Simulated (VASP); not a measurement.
# Ir (Fm-3m) in VASP: a series of runs

Runs on Ir. Level: PBEsol-based global hybrid with 25 % exact exchange. Tasks: single point, relaxation of cell and atoms.

All numbers are computed with VASP 6.6.1; they aren't measurements. Logs are shortened: lines on timing, memory, paths and dates and some standing lists are left out, and cuts for length are marked.

## (1) The cell of the first run

Symmetry: Fm-3m, No. 225, cubic system. Conventional cell: a = 3.831 Å, b = 3.831 Å, c = 3.831 Å, α = 90.00°, β = 90.00°, γ = 90.00°. Ir (site symmetry m-3m) has 12 Ir at 2.71 Å within 3.6 Å.

## (2) Single point, PBEsol-based global hybrid with 25 % exact exchange

Input file POSCAR:

```
Ir
1.0
    0.0000000000      1.9156000000      1.9156000000
    1.9156000000      0.0000000000      1.9156000000
    1.9156000000      1.9156000000      0.0000000000
Ir
1
Direct
    0.0000000000      0.0000000000      0.0000000000
```

Input file INCAR.step1:

```
ALGO = Normal
EDIFF = 1E-5
ENCUT = 520
GGA = PE
ISIF = 2
ISMEAR = -1
LASPH = T
LCHARG = F
LREAL = F
LWAVE = T
NBANDS = 10
NELM = 80
PREC = Accurate
SIGMA = 0.05
```

Input file INCAR.step2:

```
AEXX = 0.25
ALGO = Normal
EDIFF = 1E-6
ENCUT = 520
GGA = PS
ISIF = 2
ISMEAR = -1
ISTART = 1
LASPH = T
LCHARG = F
LHFCALC = T
LREAL = F
LWAVE = F
NBANDS = 10
NELM = 80
PREC = Accurate
PRECFOCK = Normal
SIGMA = 0.05
```

Input file KPOINTS:

```
k-points
0
Gamma
  6 6 6
```

Potentials or basis: VASP PAW PBE potentials, release 64 (Ir).

The run is started by

```bash
$ cat potpaw_PBE.64/Ir/POTCAR > POTCAR
$ cp INCAR.step1 INCAR
$ mpirun -np 1 vasp_std > vasp.out
$ cp INCAR.step2 INCAR
$ mpirun -np 1 vasp_std > vasp.out
```

OUTCAR:

```text
AEXX = 0.25
   EDIFF = 1E-6
   ENCUT = 520
   GGA = PS
   ISIF = 2
   ISMEAR = -1
   ISTART = 1
   LASPH = T
   LHFCALC = T
   LREAL = F
   NELM = 80
   PREC = Accurate
   PRECFOCK = Normal

 ion  position               nearest neighbor table
   1  0.000  0.000  0.000-

  LATTYP: Found a face centered cubic cell.
 ALAT       =     3.8312000000

  Lattice vectors:

 A1 = (   0.0000000000,   1.9156000000,   1.9156000000)
 A2 = (   1.9156000000,   0.0000000000,   1.9156000000)
 A3 = (   1.9156000000,   1.9156000000,   0.0000000000)

Analysis of symmetry for initial positions (statically):
=====================================================================
 Subroutine PRICEL returns:
 Original cell was already a primitive cell.

 Routine SETGRP: Setting up the symmetry group for a
 face centered cubic supercell.

 Subroutine GETGRP returns: Found 48 space group operations
 (whereof 48 operations were pure point group operations)
 out of a pool of 48 trial point group operations.

The static configuration has the point symmetry O_h .

Analysis of symmetry for dynamics (positions and initial velocities):
=====================================================================
 Subroutine PRICEL returns:
 Original cell was already a primitive cell.

 Routine SETGRP: Setting up the symmetry group for a
 face centered cubic supercell.

 Subroutine GETGRP returns: Found 48 space group operations
 (whereof 48 operations were pure point group operations)
 out of a pool of 48 trial point group operations.

The dynamic configuration has the point symmetry O_h .

 Subroutine INISYM returns: Found 48 space group operations
 (whereof 48 operations are pure point group operations),
 and found     1 'primitive' translations

----------------------------------------------------------------------------------------

                                     Primitive cell

  volume of cell :      14.0587

  direct lattice vectors                    reciprocal lattice vectors
     0.000000000  1.915600000  1.915600000    -0.261014826  0.261014826  0.261014826
     1.915600000  0.000000000  1.915600000     0.261014826 -0.261014826  0.261014826
     1.915600000  1.915600000  0.000000000     0.261014826  0.261014826 -0.261014826

  length of vectors
     2.709067500  2.709067500  2.709067500     0.452090940  0.452090940  0.452090940

  position of ions in fractional coordinates (direct lattice)
     0.000000000  0.000000000  0.000000000

  ion indices of the primitive-cell ions
   primitive index   ion index
                 1           1

----------------------------------------------------------------------------------------

 KPOINTS: k-points

Automatic generation of k-mesh.
 Grid dimensions read from file:
 generate k-points for:    6    6    6

 Generating k-lattice:

  Cartesian coordinates                     Fractional coordinates (reciprocal lattice)
    -0.043502471  0.043502471  0.043502471     0.166666667  0.000000000  0.000000000
     0.043502471 -0.043502471  0.043502471     0.000000000  0.166666667  0.000000000
     0.043502471  0.043502471 -0.043502471     0.000000000  0.000000000  0.166666667

  Length of vectors
     0.075348490  0.075348490  0.075348490

  Shift w.r.t. Gamma in fractional coordinates (k-lattice)
     0.000000000  0.000000000  0.000000000

 Subroutine IBZKPT returns following result:
 ===========================================

 Found     16 irreducible k-points:

 Following reciprocal coordinates:
            Coordinates               Weight
  0.000000  0.000000  0.000000      1.000000
  0.166667  0.000000  0.000000      8.000000
  0.333333  0.000000  0.000000      8.000000
  0.500000  0.000000  0.000000      4.000000
  0.166667  0.166667  0.000000      6.000000
  0.333333  0.166667  0.000000     24.000000
[... 8 lines left out ...]
 -0.333333  0.333333  0.166667     24.000000
 -0.333333  0.500000  0.166667     12.000000
   k-points           NKPTS =     16   k-points in BZ     NKDIM =    216   number of bands    NBANDS=     10
   number of dos      NEDOS =    301   number of ions     NIONS =      1
   total plane-waves  NPLWV =   8000
   dimension x,y,z NGX =    20 NGY =   20 NGZ =   20
   dimension x,y,z NGXF=    40 NGYF=   40 NGZF=   40
   ions per type =               1
   NGX,Y,Z   is equivalent  to a cutoff of  12.27, 12.27, 12.27 a.u.
   NGXF,Y,Z  is equivalent  to a cutoff of  24.55, 24.55, 24.55 a.u.
 SYSTEM =  unknown system
   PREC   = accura    normal or accurate (medium, high low for compatibility)
   ISTART =      1    job   : 0-new  1-cont  2-samecut
   ICHARG =      0    charge: 1-file 2-atom 10-const
   ISPIN  =      1    spin polarized calculation?
   LNONCOLLINEAR =      F non collinear calculations
   LSORBIT =      F    spin-orbit coupling
   LASPH  =      T    aspherical Exc in radial PAW
   ENCUT  =  520.0 eV  38.22 Ry    6.18 a.u.   5.04  5.04  5.04*2*pi/ulx,y,z
   NELM   =     80;   NELMIN=  2; NELMDL=  0     # of ELM steps
   EDIFF  = 0.1E-05   stopping-criterion for ELM
   LREAL  =      F    real-space projection
   EDIFFG = 0.1E-04   stopping-criterion for IOM
   NSW    =      0    number of steps for IOM
   IBRION =     -1    ionic relax: 0-MD 1-quasi-New 2-CG
   NFREE  =      0    steps in history (QN), initial steepest desc. (CG)
   ISIF   =      2    stress and relaxation
   ISYM   =      3    0-nonsym 1-usesym 2-fastsym
   POTIM  = 0.5000    time-step for ionic-motion
   TEBEG  =    0.0;   TEEND  =   0.0 temperature during run
   PSTRESS=    0.0 pullay stress
   NELECT =       9.0000    total number of electrons
   NUPDOWN=      -1.0000    fix difference up-down
   EMIN   =  10.00;   EMAX   =-10.00  energy-range for DOS
   EFERMI =   0.00;   METHOD = LEGACY
   ISMEAR =    -1;   SIGMA  =   0.05  broadening in eV -4-tet -1-fermi 0-gaus
   EFERMI_NEDOS =   21; number of points for ismear=-14 and -15
   IALGO  =     38    algorithm
   IMIX   =      1    mixing-type and parameters
     AMIX     =   0.40;   BMIX     =  1.00
     AMIX_MAG =   1.60;   BMIX_MAG =  1.00
  volume/ion in A,a.u.               =      14.06        94.87
  Fermi-wavevector in a.u.,A,eV,Ry     =   1.410937  2.666284 27.085691  1.990742
  Thomas-Fermi vector in A             =   2.532839
   LORBIT       =      0    0 simple, 1 ext, 2 COOP (PROOUT), +10 PAW based schemes
   GGA     = PS    functional components
   LHFCALC =     T    Hartree Fock is set to
   PRECFOCK=normal    Normal, Fast or Accurate (Low or Medium for compatibility)
   ENCUT4O =  -1.0   cutoff for four orbital integrals eV
   NKREDX  =     1    reduce k-point grid by
   NKREDY  =     1    reduce k-point grid by
   NKREDZ  =     1    reduce k-point grid by
   AEXX    =    0.2500 exact exchange contribution
   HFSCREEN=    0.0000 screening length (either q_TF or 0.3 A-1)
   HFSCREENC=   0.0000 screening length for correlation (either q_TF or 0.3 A-1)
   ENCUTFOCK=  -1.0 apply spherical cutoff to Coloumb kernel
   IVDW    =     0    specifies the selected vdW correction
   LEPSILON=     F    determine dielectric tensor
   LRPA    =     F    only Hartree local field effects (RPA)
 non-spin polarized calculation
  energy-cutoff  :      520.00
  volume of cell :       14.06
 maximum number of plane-waves:       388
  NGX = 16; NGY = 16; NGZ = 16

 number of electron       9.0000000 magnetization

 Free energy of the ion-electron system (eV)
  ---------------------------------------------------
  ext. energy  EPLUGINS =         0.00000000
  ---------------------------------------------------
  free energy    TOTEN  =       -11.58126259 eV

  energy without entropy =      -11.57451799  energy(sigma->0) =      -11.57789029

 E-fermi :   9.3362     XC(G=0): -11.0587

 val. band max:        9.2789037792   @ k =   0.5000   0.3333   0.1667
 cond. band min:      10.0453815387   @ k =   0.3333   0.0000   0.0000
 fundamental gap:      0.7664777595
 Fermi energy:         9.3362165644

 k-point     1 :       0.0000    0.0000    0.0000
  band No.  band energies     occupation
      1      -2.7688      2.00000
      2       5.0239      2.00000
      3       5.0239      2.00000
      4       5.0239      2.00000
      5       7.8725      2.00000
      6       7.8725      2.00000
      7      25.9082      0.00000
      8      31.7554      0.00000
      9      31.7554      0.00000
     10      31.7554      0.00000

 k-point     2 :       0.1667    0.0000    0.0000
  band No.  band energies     occupation
      1      -1.4894      2.00000
      2       4.5295      2.00000
      3       5.4736      2.00000
      4       5.4736      2.00000
      5       7.8291      2.00000
      6       7.8291      2.00000
      7      27.5689      0.00000
      8      28.0705      0.00000
      9      33.7674      0.00000
     10      33.7674      0.00000

 k-point     3 :       0.3333    0.0000    0.0000
  band No.  band energies     occupation
      1       0.3428      2.00000
      2       5.1740      2.00000
      3       5.1740      2.00000
      4       5.6547      2.00000
      5      10.0454      0.00000
      6      10.0454      0.00000
      7      22.8876      0.00000
      8      27.1927      0.00000
      9      34.7062      0.00000
     10      34.7062      0.00000

 k-point     4 :       0.5000    0.0000    0.0000
  band No.  band energies     occupation
      1       0.4333      2.00000
      2       4.7913      2.00000
      3       4.7913      2.00000
      4       8.7228      1.99999
      5      11.4576      0.00000
      6      11.4576      0.00000
      7      18.7949      0.00000
      8      25.4021      0.00000
      9      31.7367      0.00000
     10      31.7367      0.00000

 k-point     5 :       0.1667    0.1667    0.0000
  band No.  band energies     occupation
      1      -1.0469      2.00000
      2       3.8399      2.00000
      3       6.1284      2.00000
      4       6.1284      2.00000
      5       6.5620      2.00000
      6       8.5542      2.00000
      7      28.6840      0.00000
      8      29.7185      0.00000
      9      31.8430      0.00000
     10      31.8430      0.00000

 k-point     6 :       0.3333    0.1667    0.0000
  band No.  band energies     occupation
      1       0.9187      2.00000
      2       3.4138      2.00000
      3       5.0398      2.00000
      4       6.4863      2.00000
      5       8.9013      1.99967
      6      10.4722      0.00000
      7      25.4460      0.00000
      8      29.3076      0.00000
      9      30.9611      0.00000
     10      32.8394      0.00000
[... 79 lines left out ...]
 k-point    13 :       0.5000    0.5000    0.0000
  band No.  band energies     occupation
      1       0.4901      2.00000
      2       1.2032      2.00000
      3      11.0307      0.00000
      4      12.1362      0.00000
      5      12.1362      0.00000
      6      12.1637      0.00000
      7      22.2554      0.00000
      8      23.1825      0.00000
      9      23.1825      0.00000
     10      33.1946      0.00000

 k-point    14 :       0.5000    0.3333    0.1667
  band No.  band energies     occupation
      1       2.4207      2.00000
      2       2.9751      2.00000
      3       4.2225      2.00000
      4       7.9726      2.00000
      5       9.2789      1.51765
      6      13.8360      0.00000
      7      23.1799      0.00000
      8      25.6183      0.00000
      9      28.4406      0.00000
     10      35.0256      0.00000

 k-point    15 :      -0.3333    0.3333    0.1667
  band No.  band energies     occupation
      1       2.8452      2.00000
      2       2.9573      2.00000
      3       4.6725      2.00000
      4       7.2083      2.00000
      5      11.1802      0.00000
      6      18.0494      0.00000
      7      18.1037      0.00000
      8      25.1732      0.00000
      9      26.7582      0.00000
     10      33.5152      0.00000

 k-point    16 :      -0.3333    0.5000    0.1667
  band No.  band energies     occupation
      1       1.7067      2.00000
      2       2.4731      2.00000
      3       6.1101      2.00000
      4       8.2481      2.00000
      5      12.1866      0.00000
      6      18.0180      0.00000
      7      20.0762      0.00000
      8      22.1383      0.00000
      9      24.7844      0.00000
     10      36.8560      0.00000

------------------------ aborting loop because EDIFF is reached ----------------------------------------

  FORCE on cell =-STRESS in cart. coord.  units (eV):
  Direction    XX          YY          ZZ          XY          YZ          ZX
  --------------------------------------------------------------------------------------
  -------------------------------------------------------------------------------------
  Total       -0.6182559     -0.6182559     -0.6182559      0.0000000     -0.0000000      0.0000000
  in kB      -70.4586591    -70.4586591    -70.4586591      0.0000000     -0.0000000      0.0000000
  external PRESSURE =     -70.4586591 kB  Pullay stress =       0.0000000 kB

 VOLUME and BASIS-vectors are now :
 -----------------------------------------------------------------------------
  energy-cutoff  :      520.00
  volume of cell :       14.06
      direct lattice vectors                 reciprocal lattice vectors
     0.000000000  1.915600000  1.915600000    -0.261014826  0.261014826  0.261014826
     1.915600000  0.000000000  1.915600000     0.261014826 -0.261014826  0.261014826
     1.915600000  1.915600000  0.000000000     0.261014826  0.261014826 -0.261014826

 POSITION                                       TOTAL-FORCE (eV/Angst)
 -----------------------------------------------------------------------------------
      0.00000      0.00000      0.00000        -0.000000      0.000000      0.000000
 -----------------------------------------------------------------------------------
    total drift:                                0.000000      0.000000      0.000000

  FREE ENERGIE OF THE ION-ELECTRON SYSTEM (eV)
  ---------------------------------------------------
  free  energy   TOTEN  =       -11.5812625906 eV

  energy  without entropy=      -11.5745179883  energy(sigma->0) =      -11.57789029
```

Run time: 3.5 min. Hardware: 1 thread of Intel Xeon Platinum 8488C (Sapphire Rapids), shared host; peak memory 0.14 GiB.

What came out:

```yaml
Free_energy: -11.5813 eV
Pressure: -7.0 GPa
Band_gap_on_the_k_mesh: zero (an odd number of electrons rules out a gap without spin polarisation)
```

Levels at points of the mesh, in eV from the Fermi level:
| k point | band 1 | band 2 | band 3 | band 4 | band 5 | band 6 | band 7 | band 8 |
| --- | --- | --- | --- | --- | --- | --- | --- | --- |
| (0.00, 0.00, 0.00) | -12.11 | -4.31 | -4.31 | -4.31 | -1.46 | -1.46 | 16.57 | 22.42 |
| (0.50, 0.00, 0.00) | -8.90 | -4.54 | -4.54 | -0.61 | 2.12 | 2.12 | 9.46 | 16.07 |
| (0.50, 0.50, 0.00) | -8.85 | -8.13 | 1.69 | 2.80 | 2.80 | 2.83 | 12.92 | 13.85 |

Caveat: the k points lie up to 0.47 Å⁻¹ apart, too coarse for converged energies and pressures of a metal; the PAW data sets were made with another functional, which shifts forces and pressure a little; spin-orbit coupling is left out, which moves the levels of the heavy elements.

## (3) Relaxation of cell and atoms, PBEsol-based global hybrid with 25 % exact exchange

POSCAR is that of step 2.

Input file INCAR.step1:

```
PREC = Accurate
ENCUT = 600
EDIFF = 1E-5
ISMEAR = -1
SIGMA = 0.05
LREAL = F
LASPH = T
NELM = 80
ALGO = Normal
LWAVE = T
LCHARG = F
GGA = PE
NBANDS = 10
```

Input file INCAR.step2:

```
PREC = Accurate
ENCUT = 600
EDIFF = 1E-7
ISMEAR = -1
SIGMA = 0.05
LREAL = F
LASPH = T
NELM = 80
ALGO = Normal
ISIF = 3
LWAVE = F
LCHARG = F
GGA = PS
LHFCALC = T
AEXX = 0.25
PRECFOCK = Normal
IBRION = 2
NSW = 60
EDIFFG = -0.01
ISTART = 1
```

Input file KPOINTS:

```
regular mesh
0
Gamma
  6 6 6
```

Potentials or basis: VASP PAW PBE potentials, release 64 (Ir).

The run is started by

```bash
$ cat potpaw_PBE.64/Ir/POTCAR > POTCAR
$ cp INCAR.step1 INCAR
$ mpirun -np 1 vasp_std > vasp.out
$ cp INCAR.step2 INCAR
$ mpirun -np 1 vasp_std > vasp.out
```

It took 28 min on 1 thread of Intel Xeon Platinum 8488C (Sapphire Rapids), shared host; peak memory 0.19 GiB.

Results (log left out):

```yaml
Free_energy: -11.5865 eV
Relaxed_volume: 13.82 Å³/atom
Relaxed_cell: a = 2.694 Å, b = 2.694 Å, c = 2.694 Å, α = 60.00°, β = 60.00°, γ = 60.00°
Space_group_after_relaxing_to_0.1_Å: Fm-3m (No. 225)
Energy_gained_by_relaxing: 5.3 meV/atom
Ionic_steps: 4
Pressure_after_relaxing: 0.0 GPa
Band_gap_on_the_k_mesh: zero (an odd number of electrons rules out a gap without spin polarisation)
```

Step by step:
```
step  energy change (eV)  largest force (eV/Å)  pressure (GPa)  volume (Å³)
   1              0.0000                0.0000           -6.97        14.06
   2              0.0994                0.0000           37.20        12.85
   3             -0.0053                0.0000           -0.22        13.83
   4             -0.0053                0.0000           -0.05        13.82
```

Final structure:
```
CELL_PARAMETERS angstrom
0.00000 1.90481 1.90481
1.90481 0.00000 1.90481
1.90481 1.90481 0.00000
ATOMIC_POSITIONS crystal
Ir 0.00000 0.00000 0.00000
```

Levels at points of the mesh, in eV from the Fermi level:
```csv
k point,band 1,band 2,band 3,band 4,band 5,band 6,band 7,band 8
"(0.00, 0.00, 0.00)",-12.29,-4.41,-4.41,-4.41,-1.48,-1.48,16.56,22.51
"(0.50, 0.00, 0.00)",-9.08,-4.65,-4.65,-0.65,2.17,2.17,9.66,16.05
"(0.50, 0.50, 0.00)",-9.04,-8.32,1.75,2.84,2.87,2.87,13.18,13.95
```

Caveat: the k points lie up to 0.48 Å⁻¹ apart in the final cell, too coarse for converged energies and pressures of a metal; the PAW data sets were made with another functional, which shifts forces and pressure a little; spin-orbit coupling is left out, which moves the levels of the heavy elements.

The gap in the log of VASP goes by the Fermi energy; the results here count the filled bands.